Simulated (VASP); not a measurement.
A run of VASP 6.6.1 is set up as follows.

Contents of INCAR:

```
SYSTEM = LuCrB2O6
PREC = Accurate ; ENCUT = 520
EDIFF = 1E-6 ; ISMEAR = 0
SIGMA = 0.05 ; LREAL = .FALSE.
LASPH = .TRUE. ; NELM = 60
ALGO = Normal ; ISIF = 2
LWAVE = .FALSE. ; LCHARG = .FALSE.
GGA = PE ; NBANDS = 50
```

KPOINTS

```
Automatic mesh
0
G
  6 6 6
  0 0 0
```

The input POSCAR:

```
LuCrB2O6
1.0
    2.3866734782      1.3779465734      5.1526325264
   -2.3866734782      1.3779465734      5.1526325264
    0.0000000000     -2.7558931519      5.1526325251
Lu Cr B O
1 1 2 6
Direct
    0.5000000000      0.5000000000      0.5000000000
    1.0000000000      0.0000000000      0.0000000000
    0.7408351145      0.7408351145      0.7408351145
    0.2591648855      0.2591648855      0.2591648855
    0.7687576723      0.0207476711      0.4420673076
    0.0207476711      0.4420673076      0.7687576723
    0.4420673076      0.7687576723      0.0207476711
    0.9792523289      0.5579326924      0.2312423277
    0.5579326924      0.2312423277      0.9792523289
    0.2312423277      0.9792523289      0.5579326924
```

Potentials or basis: VASP PAW PBE potentials, release 64 (Lu, Cr_pv, B, O).

Launch:

```bash
$ cat potpaw_PBE.64/Lu/POTCAR potpaw_PBE.64/Cr_pv/POTCAR potpaw_PBE.64/B/POTCAR potpaw_PBE.64/O/POTCAR > POTCAR
$ mpirun -np 1 vasp_std > vasp.out
```

Question: What does it give for the pressure?

Answer: -0.6 GPa.

Question: Estimate the largest force.

Answer: 0.247 eV/Å.

Question: Estimate the band gap on the k mesh.

Answer: Zero (an odd number of electrons rules out a gap without spin polarisation).

Forces on the atoms (eV/Å):
```
Lu   0.000  0.000  0.000
Cr   0.000  0.000  0.000
B    0.000  0.000  0.027
B    0.000  0.000 -0.027
O    0.019  0.193 -0.154
O    0.157 -0.113 -0.154
O   -0.176 -0.080 -0.154
O   -0.157  0.113  0.154
O    0.176  0.080  0.154
O   -0.019 -0.193  0.154
```

Caveat: spin-orbit coupling is left out, which moves the levels of the heavy elements; an odd number of electrons without spin polarisation forces a metal; a magnetic or distorted state may lie lower; the run has no spin polarisation; semilocal functionals often make such compounds metallic where correlation or magnetic order opens a gap, which also shifts bond lengths. With open d or f shells a metallic result of PBE can be an artefact of self-interaction; +U or a hybrid may open a gap.

Time and hardware: the PBE single point behind this (10 atoms in its input) took 7 min (wall time) on one MPI rank of Intel Xeon Platinum 8488C (Sapphire Rapids). The host was shared with other jobs, which can slow a run.
